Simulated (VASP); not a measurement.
# Tb2N (I4/mmm) in VASP: a series of runs, part 2 of 2

VASP 6.6.1. The steps go on from the part before.

**5. Single point, PBE**

This run uses another cell than the first one, of 19.26 Å³/atom.

INCAR

```
SYSTEM = Tb2N
PREC = Accurate
ENCUT = 600
EDIFF = 1E-6
ISMEAR = 0
SIGMA = 0.1
LREAL = .False.
LASPH = .True.
NELM = 200
ALGO = Normal
ISIF = 2
LWAVE = .False.
LCHARG = .False.
GGA = PE
NBANDS = 18
GGA_COMPAT = .False.
LMAXMIX = 6
```

KPOINTS

```
Automatic mesh
0
Gamma
  20 20 20
  0 0 0
```

POSCAR

```
Tb2N
1.0
   -1.5604949833      1.5604949833      5.9328575118
    1.5604949833     -1.5604949833      5.9328575118
    1.5604949833      1.5604949833     -5.9328575118
Tb N
2 1
Direct
    0.6187327232      0.6187327232      0.0000000000
    0.3812672768      0.3812672768      0.0000000000
    0.0000000000      0.0000000000      0.0000000000
```

Potentials or basis: VASP PAW PBE potentials, release 64 (Tb_3, N), 4f in core.

The run is started by

```sh
$ cat potpaw_PBE.64/Tb_3/POTCAR potpaw_PBE.64/N/POTCAR > POTCAR
$ mpirun -np 1 vasp_std > vasp.out
```

OUTCAR:

```text
SYSTEM = Tb2N
   PREC = Accurate
   ENCUT = 600
   EDIFF = 1E-6
   ISMEAR = 0
   LREAL = .False.
   LASPH = .True.
   NELM = 200
   ISIF = 2
   GGA = PE

 ion  position               nearest neighbor table
   1  0.619  0.619  0.000-   3 2.62   3 2.62   3 2.62   3 2.62   2 2.82
   2  0.381  0.381  0.000-   3 2.62   3 2.62   3 2.62   3 2.62   1 2.82
   3  0.000  0.000  0.000-   1 2.62   1 2.62   1 2.62   2 2.62   1 2.62   2 2.62   2 2.62   2 2.62

  LATTYP: Found a body centered tetragonal cell.
 ALAT       =     3.1209899666
 C/A-ratio  =     3.8019074558

  Lattice vectors:

[... 695 lines left out ...]

  FORCE on cell =-STRESS in cart. coord.  units (eV):
  Direction    XX          YY          ZZ          XY          YZ          ZX
  --------------------------------------------------------------------------------------
  -------------------------------------------------------------------------------------
  Total        0.0570099      0.0570099      0.0979529      0.0000000     -0.0000000      0.0000000
  in kB        1.5805658      1.5805658      2.7156841      0.0000000     -0.0000000      0.0000000
  external PRESSURE =       1.9589385 kB  Pullay stress =       0.0000000 kB

 VOLUME and BASIS-vectors are now :
 -----------------------------------------------------------------------------
  energy-cutoff  :      600.00
  volume of cell :       57.79
      direct lattice vectors                 reciprocal lattice vectors
    -1.560494983  1.560494983  5.932857512     0.000000000  0.320411155  0.084276421
     1.560494983 -1.560494983  5.932857512     0.320411155  0.000000000  0.084276421
     1.560494983  1.560494983 -5.932857512     0.320411155  0.320411155  0.000000000

 POSITION                                       TOTAL-FORCE (eV/Angst)
 -----------------------------------------------------------------------------------
      0.00000      0.00000      7.34171         0.000000      0.000000      0.002387
      0.00000      0.00000      4.52401        -0.000000     -0.000000     -0.002387
      0.00000      0.00000      0.00000        -0.000000     -0.000000     -0.000000
 -----------------------------------------------------------------------------------
    total drift:                                0.000000     -0.000000      0.000000

  FREE ENERGIE OF THE ION-ELECTRON SYSTEM (eV)
  ---------------------------------------------------
  free  energy   TOTEN  =       -18.6703281355 eV

  energy  without entropy=      -18.6598944264  energy(sigma->0) =      -18.66511128
```

OSZICAR:

```text
N       E                     dE             d eps       ncg     rms          rms(c)
DAV:   1     0.959490155664E+02    0.95949E+02   -0.11688E+04 23092   0.130E+03
DAV:   2    -0.964085606782E+01   -0.10559E+03   -0.10301E+03 23496   0.323E+02
DAV:   3    -0.206978860384E+02   -0.11057E+02   -0.10810E+02 31332   0.575E+01
DAV:   4    -0.209466605099E+02   -0.24877E+00   -0.24777E+00 29068   0.857E+00
DAV:   5    -0.209498714836E+02   -0.32110E-02   -0.32075E-02 32448   0.937E-01    0.283E+01
DAV:   6    -0.189156997410E+02    0.20342E+01   -0.19954E+01 29694   0.202E+01    0.226E+01
DAV:   7    -0.186922970343E+02    0.22340E+00   -0.26760E+00 28546   0.770E+00    0.140E+01
DAV:   8    -0.186776988569E+02    0.14598E-01   -0.35372E-01 27836   0.393E+00    0.309E+00
DAV:   9    -0.186711268905E+02    0.65720E-02   -0.33990E-02 27778   0.113E+00    0.433E-01
DAV:  10    -0.186703803812E+02    0.74651E-03   -0.43207E-03 27752   0.492E-01    0.167E-01
DAV:  11    -0.186703277797E+02    0.52601E-04   -0.78322E-04 28846   0.213E-01    0.448E-02
DAV:  12    -0.186703282251E+02   -0.44535E-06   -0.78541E-05 29494   0.613E-02    0.105E-02
DAV:  13    -0.186703281355E+02    0.89574E-07   -0.49102E-06 29854   0.152E-02
   1 F= -.18670328E+02 E0= -.18665111E+02  d E =-.104337E-01
```

It took 40 min on 1 thread of Intel Xeon Platinum 8259CL at 2.50GHz (Skylake/Cascade Lake), shared host; peak memory 1 GiB.

Results:

| Item | Value |
| --- | --- |
| Free energy | -18.6703 eV |
| Pressure | 0.2 GPa |
| Band gap on the k mesh | zero (an odd number of electrons rules out a gap without spin polarisation) |

Forces in eV/Å, atoms in the order of the input:
```
Tb   0.000  0.000  0.002
Tb   0.000  0.000 -0.002
N    0.000  0.000  0.000
```

Levels at points of the mesh, in eV from the Fermi level:
| k point | band 7 | band 8 | band 9 | band 10 | band 11 | band 12 | band 13 | band 14 | band 15 | band 16 |
| --- | --- | --- | --- | --- | --- | --- | --- | --- | --- | --- |
| (0.00, 0.00, 0.00) | -13.80 | -4.75 | -2.84 | -1.88 | -1.88 | -0.98 | -0.53 | -0.10 | 2.77 | 5.02 |
| (0.50, 0.00, 0.00) | -13.17 | -4.72 | -2.43 | -2.07 | -1.18 | -0.52 | 0.23 | 0.75 | 3.33 | 4.02 |
| (0.50, 0.50, 0.00) | -13.30 | -4.68 | -4.46 | -4.45 | -0.32 | 0.73 | 1.64 | 2.14 | 2.77 | 4.37 |
| (0.50, 0.50, 0.50) | -13.73 | -5.22 | -1.93 | -1.93 | -1.34 | -1.13 | -0.82 | -0.03 | 3.37 | 4.29 |

Caveat: spin-orbit coupling is left out, which moves the levels of the heavy elements; the 4f electrons are frozen in the core, so they carry no moment and show no levels; the run has no spin polarisation. Spin polarisation is off, so any magnetic state and its effect on volume and gap are missing.

**6. Summary**

| task | cell | k mesh | gap on the mesh (eV) | pressure (GPa) | largest force (eV/Å) |
| --- | --- | --- | --- | --- | --- |
| single point | a = 5.124 Å, angles 138.4, 138.4, 60.3°, 3 atoms, atomic positions A | 6 × 6 × 6 | none | -2.8 | 1.89 |
| single point | a = 6.312 Å, angles 151.3, 151.3, 41.1°, 3 atoms, atomic positions B | 6 × 6 × 6 | none | 0.1 | 0.01 |
| relaxation of cell and atoms | relaxed from a = 5.124 Å, angles 138.4, 138.4, 60.3°, 3 atoms, atomic positions A | 6 × 6 × 6 | none | 0.0 | 0.03 |
| single point | a = 6.330 Å, angles 151.5, 151.5, 40.8°, 3 atoms, atomic positions C | 20 × 20 × 20 | none | 0.2 | - |

Alike in all rows: level PBE; potentials or basis VASP PAW PBE potentials, release 64 (Tb_3, N), 4f in core; no spin polarisation; cutoff (eV) 600; smearing gaussian 0.1 eV.

Caveats: spin-orbit coupling is left out, which moves the levels of the heavy elements; the 4f electrons are frozen in the core, so they carry no moment and show no levels; the run has no spin polarisation; forces of over 1 eV/Å act on the atoms, so gaps and moduli don't describe the material at rest (at least some runs); a cell axis changed by over 15 % at a fixed basis, so the end point is rough (at least some runs).

Total energies depend on the potentials used, so only differences within one code and one set of settings carry meaning.
